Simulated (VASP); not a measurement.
# Ge (P6_3/mmc) in VASP: single point with r2SCAN

Aim: the single point of Ge with r2SCAN.

Program: VASP 6.6.1. These are calculated values, not measurements. Logs are shortened: lines on timing, memory, paths and dates and some standing lists are left out, and cuts for length are marked.

## (1) The cell of the first run

It takes space group P6_3/mmc (No. 194, hexagonal). The conventional cell has a = 3.996 Å, b = 3.996 Å, c = 6.602 Å, α = 90.00°, β = 90.00°, γ = 120.00°. Within 3.2 Å of Ge (site symmetry 3m) lie 4 Ge at 2.45 to 2.47 Å.

This isn't the form of Ge at room conditions, which is diamond.

## (2) Single point, r2SCAN

Input file POSCAR:

```
Ge
1.0
    3.9955709970      0.0000000000      0.0000000000
   -1.9977854985      3.4602659860      0.0000000000
    0.0000000000      0.0000000000      6.6022340764
Ge
4
Direct
    0.3333333333      0.6666666667      0.0629768847
    0.6666666667      0.3333333333      0.5629768847
    0.6666666667      0.3333333333      0.9370231153
    0.3333333333      0.6666666667      0.4370231153
```

Input file INCAR.step1:

```
SYSTEM = Ge
PREC     = Accurate       ! precision mode
ENCUT    = 520            ! plane-wave cutoff, eV
ISMEAR   = 0              ! smearing method
SIGMA    = 0.03           ! smearing width, eV
LREAL    = .False.        ! projectors in reciprocal space
LASPH    = .True.         ! aspherical terms in the spheres
NELM     = 100            ! most SCF steps
NBANDS   = 36             ! bands
GGA      = PE             ! functional
ALGO     = Normal         ! electronic algorithm
EDIFF    = 1E-4           ! SCF threshold, eV
LWAVE    = .True.         ! write WAVECAR
LCHARG   = .False.        ! write CHGCAR
```

Input file INCAR.step2:

```
SYSTEM = Ge
PREC     = Accurate       ! precision mode
ENCUT    = 520            ! plane-wave cutoff, eV
EDIFF    = 1E-6           ! SCF threshold, eV
ISMEAR   = 0              ! smearing method
SIGMA    = 0.03           ! smearing width, eV
LREAL    = .False.        ! projectors in reciprocal space
LASPH    = .True.         ! aspherical terms in the spheres
NELM     = 100            ! most SCF steps
ALGO     = Normal         ! electronic algorithm
ISIF     = 2              ! what is computed and relaxed
LWAVE    = .False.        ! write WAVECAR
LCHARG   = .False.        ! write CHGCAR
METAGGA  = R2SCAN         ! meta-GGA
LMIXTAU  = .True.       
NBANDS   = 36             ! bands
ISTART   = 1
```

Input file KPOINTS:

```
regular mesh
0
Gamma
  12 12 7
  0 0 0
```

Potentials or basis: VASP PAW PBE potentials, release 64 (Ge_d).

Command:

```sh
$ cat potpaw_PBE.64/Ge_d/POTCAR > POTCAR
$ cp INCAR.step1 INCAR
$ mpirun -np 1 vasp_std > vasp.out
$ cp INCAR.step2 INCAR
$ mpirun -np 1 vasp_std > vasp.out
```

OUTCAR:

```text
SYSTEM = Ge
   PREC = Accurate
   ENCUT = 520
   EDIFF = 1E-6
   ISMEAR = 0
   LREAL = .False.
   LASPH = .True.
   NELM = 100
   ISIF = 2
   METAGGA = R2SCAN
   ISTART = 1

 ion  position               nearest neighbor table
   1  0.333  0.667  0.063-   3 2.45   3 2.45   3 2.45   4 2.47
   2  0.667  0.333  0.563-   4 2.45   4 2.45   4 2.45   3 2.47
   3  0.667  0.333  0.937-   1 2.45   1 2.45   1 2.45   2 2.47
   4  0.333  0.667  0.437-   2 2.45   2 2.45   2 2.45   1 2.47

  LATTYP: Found a hexagonal cell.
 ALAT       =     3.9955709970
 C/A-ratio  =     1.6523881271

  Lattice vectors:

 A1 = (   3.9955709970,   0.0000000000,   0.0000000000)
 A2 = (  -1.9977854985,   3.4602659860,   0.0000000000)
 A3 = (   0.0000000000,   0.0000000000,   6.6022340764)

Analysis of symmetry for initial positions (statically):
=====================================================================
 Subroutine PRICEL returns:
 Original cell was already a primitive cell.

 Routine SETGRP: Setting up the symmetry group for a
 hexagonal supercell.

 Subroutine GETGRP returns: Found 24 space group operations
 (whereof 12 operations were pure point group operations)
 out of a pool of 24 trial point group operations.

The static configuration has the point symmetry D_3d.
 The point group associated with its full space group is D_6h.

Analysis of symmetry for dynamics (positions and initial velocities):
=====================================================================
 Subroutine PRICEL returns:
 Original cell was already a primitive cell.

 Routine SETGRP: Setting up the symmetry group for a
 hexagonal supercell.

 Subroutine GETGRP returns: Found 24 space group operations
 (whereof 12 operations were pure point group operations)
 out of a pool of 24 trial point group operations.

The dynamic configuration has the point symmetry D_3d.
 The point group associated with its full space group is D_6h.

 Subroutine INISYM returns: Found 24 space group operations
 (whereof 12 operations are pure point group operations),
 and found     1 'primitive' translations

----------------------------------------------------------------------------------------

                                     Primitive cell

  volume of cell :      91.2808

  direct lattice vectors                    reciprocal lattice vectors
     3.995570997  0.000000000  0.000000000     0.250277120  0.144497562  0.000000000
    -1.997785499  3.460265986  0.000000000     0.000000000  0.288995125  0.000000000
     0.000000000  0.000000000  6.602234076     0.000000000  0.000000000  0.151463882

  length of vectors
     3.995570997  3.995570997  6.602234076     0.288995125  0.288995125  0.151463882

  position of ions in fractional coordinates (direct lattice)
     0.333333333  0.666666667  0.062976885
     0.666666667  0.333333333  0.562976885
     0.666666667  0.333333333  0.937023115
     0.333333333  0.666666667  0.437023115

  ion indices of the primitive-cell ions
   primitive index   ion index
                 1           1
                 2           2
                 3           3
                 4           4

----------------------------------------------------------------------------------------

 KPOINTS: regular mesh

Automatic generation of k-mesh.
 Grid dimensions read from file:
 generate k-points for:   12   12    7

 Generating k-lattice:

  Cartesian coordinates                     Fractional coordinates (reciprocal lattice)
     0.020856427  0.012041464  0.000000000     0.083333333  0.000000000  0.000000000
     0.000000000  0.024082927  0.000000000     0.000000000  0.083333333  0.000000000
     0.000000000  0.000000000  0.021637697     0.000000000  0.000000000  0.142857143

  Length of vectors
     0.024082927  0.024082927  0.021637697

  Shift w.r.t. Gamma in fractional coordinates (k-lattice)
     0.000000000  0.000000000  0.000000000

 Subroutine IBZKPT returns following result:
 ===========================================

 Found     76 irreducible k-points:

 Following reciprocal coordinates:
            Coordinates               Weight
  0.000000  0.000000  0.000000      1.000000
  0.083333 -0.000000  0.000000      6.000000
  0.166667 -0.000000  0.000000      6.000000
  0.250000  0.000000  0.000000      6.000000
  0.333333 -0.000000  0.000000      6.000000
  0.416667 -0.000000  0.000000      6.000000
[... 16 lines left out ...]
  0.250000  0.000000  0.142857     12.000000
  0.333333 -0.000000  0.142857     12.000000
 [... further k-points ...]
   k-points           NKPTS =     76   k-points in BZ     NKDIM =     76   number of bands    NBANDS=     36
   number of dos      NEDOS =    301   number of ions     NIONS =      4
   total plane-waves  NPLWV =  45000
   dimension x,y,z NGX =    30 NGY =   30 NGZ =   50
   dimension x,y,z NGXF=    60 NGYF=   60 NGZF=  100
   ions per type =               4
   NGX,Y,Z   is equivalent  to a cutoff of  12.48, 12.48, 12.59 a.u.
   NGXF,Y,Z  is equivalent  to a cutoff of  24.96, 24.96, 25.18 a.u.
 SYSTEM =  Ge
   PREC   = accura    normal or accurate (medium, high low for compatibility)
   ISTART =      1    job   : 0-new  1-cont  2-samecut
   ICHARG =      0    charge: 1-file 2-atom 10-const
   ISPIN  =      1    spin polarized calculation?
   LNONCOLLINEAR =      F non collinear calculations
   LSORBIT =      F    spin-orbit coupling
   LASPH  =      T    aspherical Exc in radial PAW
   ENCUT  =  520.0 eV  38.22 Ry    6.18 a.u.   7.43  7.43 12.28*2*pi/ulx,y,z
   NELM   =    100;   NELMIN=  2; NELMDL=  0     # of ELM steps
   EDIFF  = 0.1E-05   stopping-criterion for ELM
   LREAL  =      F    real-space projection
   EDIFFG = 0.1E-04   stopping-criterion for IOM
   NSW    =      0    number of steps for IOM
   IBRION =     -1    ionic relax: 0-MD 1-quasi-New 2-CG
   NFREE  =      0    steps in history (QN), initial steepest desc. (CG)
   ISIF   =      2    stress and relaxation
   ISYM   =      2    0-nonsym 1-usesym 2-fastsym
   POTIM  = 0.5000    time-step for ionic-motion
   TEBEG  =    0.0;   TEEND  =   0.0 temperature during run
   PSTRESS=    0.0 pullay stress
   NELECT =      56.0000    total number of electrons
   NUPDOWN=      -1.0000    fix difference up-down
   EMIN   =  10.00;   EMAX   =-10.00  energy-range for DOS
   EFERMI =   0.00;   METHOD = LEGACY
   ISMEAR =     0;   SIGMA  =   0.03  broadening in eV -4-tet -1-fermi 0-gaus
   EFERMI_NEDOS =   21; number of points for ismear=-14 and -15
   IALGO  =     38    algorithm
   IMIX   =      4    mixing-type and parameters
     AMIX     =   0.40;   BMIX     =  1.00
     AMIX_MAG =   1.60;   BMIX_MAG =  1.00
  volume/ion in A,a.u.               =      22.82       154.00
  Fermi-wavevector in a.u.,A,eV,Ry     =   1.391055  2.628714 26.327751  1.935035
  Thomas-Fermi vector in A             =   2.514931
   LORBIT       =      0    0 simple, 1 ext, 2 COOP (PROOUT), +10 PAW based schemes
   METAGGA = R2SCAN    functional components
   LHFCALC =     F    Hartree Fock is set to
   AEXX    =    0.0000 exact exchange contribution
   IVDW    =     0    specifies the selected vdW correction
   LEPSILON=     F    determine dielectric tensor
   LRPA    =     F    only Hartree local field effects (RPA)
 non-spin polarized calculation
 Gauss-broadening in eV      SIGMA  =   0.03
  energy-cutoff  :      520.00
  volume of cell :       91.28
 maximum number of plane-waves:      2491
 NGX is ok and might be reduce to    30

 number of electron      56.0000056 magnetization

 Free energy of the ion-electron system (eV)
  ---------------------------------------------------
  ext. energy  EPLUGINS =         0.00000000
  ---------------------------------------------------
  free energy    TOTEN  =       -55.41896192 eV

  energy without entropy =      -55.41895236  energy(sigma->0) =      -55.41895714

 E-fermi :   4.9448     XC(G=0): -10.7731

 val. band max:        4.9036329347   @ k =   0.0000   0.0000   0.0000
 cond. band min:       4.9793086763   @ k =   0.0000   0.0000   0.0000
 fundamental gap:      0.0756757417
 Fermi energy:         4.9448116371

 k-point     1 :       0.0000    0.0000    0.0000
  band No.  band energies     occupation
      1     -20.7981      2.00000
      2     -20.7980      2.00000
      3     -20.7580      2.00000
      4     -20.7578      2.00000
      5     -20.7577      2.00000
      6     -20.7452      2.00000
[... 28 lines left out ...]
     35       9.6034      0.00000
     36      11.4857      0.00000

 k-point     2 :       0.0833   -0.0000    0.0000
  band No.  band energies     occupation
      1     -20.8030      2.00000
      2     -20.7996      2.00000
      3     -20.7628      2.00000
      4     -20.7604      2.00000
      5     -20.7578      2.00000
      6     -20.7390      2.00000
[... 28 lines left out ...]
     35       9.9309      0.00000
     36      11.7885      0.00000

 k-point     3 :       0.1667   -0.0000    0.0000
  band No.  band energies     occupation
      1     -20.8114      2.00000
      2     -20.8027      2.00000
      3     -20.7720      2.00000
      4     -20.7661      2.00000
      5     -20.7568      2.00000
      6     -20.7292      2.00000
[... 28 lines left out ...]
     35      10.7853      0.00000
     36      10.9905      0.00000

 k-point     4 :       0.2500    0.0000    0.0000
  band No.  band energies     occupation
      1     -20.8169      2.00000
      2     -20.8054      2.00000
      3     -20.7816      2.00000
      4     -20.7719      2.00000
      5     -20.7530      2.00000
      6     -20.7215      2.00000
[... 28 lines left out ...]
     35      11.6214      0.00000
     36      11.9493      0.00000

 k-point     5 :       0.3333   -0.0000    0.0000
  band No.  band energies     occupation
      1     -20.8181      2.00000
      2     -20.8069      2.00000
      3     -20.7908      2.00000
      4     -20.7762      2.00000
      5     -20.7455      2.00000
      6     -20.7164      2.00000
[... 655 lines left out ...]
 k-point    22 :       0.1667   -0.0000    0.1429
  band No.  band energies     occupation
      1     -20.8093      2.00000
      2     -20.8013      2.00000
      3     -20.7706      2.00000
      4     -20.7688      2.00000
      5     -20.7597      2.00000
      6     -20.7299      2.00000
[... 28 lines left out ...]
     35      10.6207      0.00000
     36      11.3085      0.00000

 k-point    23 :       0.2500    0.0000    0.1429
  band No.  band energies     occupation
      1     -20.8146      2.00000
      2     -20.8041      2.00000
      3     -20.7798      2.00000
      4     -20.7741      2.00000
      5     -20.7557      2.00000
      6     -20.7222      2.00000
[... 28 lines left out ...]
     35      11.4392      0.00000
     36      11.7545      0.00000

 k-point    24 :       0.3333   -0.0000    0.1429
  band No.  band energies     occupation
      1     -20.8155      2.00000
      2     -20.8056      2.00000
      3     -20.7886      2.00000
      4     -20.7782      2.00000
      5     -20.7481      2.00000
      6     -20.7169      2.00000
[... 28 lines left out ...]
     35      12.2706      0.00000
     36      12.9606      0.00000

 [... further k-points ...]

------------------------ aborting loop because EDIFF is reached ----------------------------------------

  FORCE on cell =-STRESS in cart. coord.  units (eV):
  Direction    XX          YY          ZZ          XY          YZ          ZX
  --------------------------------------------------------------------------------------
  -------------------------------------------------------------------------------------
  Total        0.0173055      0.0173055      0.0407154      0.0000000     -0.0000000      0.0000000
  in kB        0.3037493      0.3037493      0.7146446      0.0000000     -0.0000000      0.0000000
  external PRESSURE =       0.4407144 kB  Pullay stress =       0.0000000 kB

 VOLUME and BASIS-vectors are now :
 -----------------------------------------------------------------------------
  energy-cutoff  :      520.00
  volume of cell :       91.28
      direct lattice vectors                 reciprocal lattice vectors
     3.995570997  0.000000000  0.000000000     0.250277120  0.144497562  0.000000000
    -1.997785499  3.460265986  0.000000000     0.000000000  0.288995125  0.000000000
     0.000000000  0.000000000  6.602234076     0.000000000  0.000000000  0.151463882

 POSITION                                       TOTAL-FORCE (eV/Angst)
 -----------------------------------------------------------------------------------
     -0.00000      2.30684      0.41579         0.000000     -0.000000      0.004005
      1.99779      1.15342      3.71691        -0.000000      0.000000      0.004005
      1.99779      1.15342      6.18645        -0.000000      0.000000     -0.004005
     -0.00000      2.30684      2.88533         0.000000     -0.000000     -0.004005
 -----------------------------------------------------------------------------------
    total drift:                               -0.000000      0.000000     -0.000000

  FREE ENERGIE OF THE ION-ELECTRON SYSTEM (eV)
  ---------------------------------------------------
  free  energy   TOTEN  =       -55.4189619160 eV

  energy  without entropy=      -55.4189523598  energy(sigma->0) =      -55.41895714
```

Wall time 10 min (1 thread of Intel Xeon 8481C, shared host); peak memory 0.32 GiB.

Results:

```
Free energy            : -55.4190 eV
Pressure               : 0.0 GPa
Largest force          : 0.004 eV/Å
Band gap on the k mesh : 0.08 eV
```

Forces on the atoms (eV/Å):
```
Ge   0.000  0.000  0.004
Ge   0.000  0.000  0.004
Ge   0.000  0.000 -0.004
Ge   0.000  0.000 -0.004
```

Levels at points of the mesh, in eV from the valence-band top:
| k point | band 25 | band 26 | band 27 | band 28 | band 29 | band 30 | band 31 | band 32 |
| --- | --- | --- | --- | --- | --- | --- | --- | --- |
| (0.00, 0.00, 0.00) | -1.68 | -0.30 | 0.00 | 0.00 | 0.08 | 0.24 | 2.30 | 2.30 |
| (0.50, 0.00, 0.00) | -4.87 | -3.34 | -3.03 | -1.65 | 0.63 | 1.82 | 3.71 | 3.83 |

Caveat: the PAW data sets were made with another functional, which shifts forces and pressure a little. A k mesh can miss the band edges.
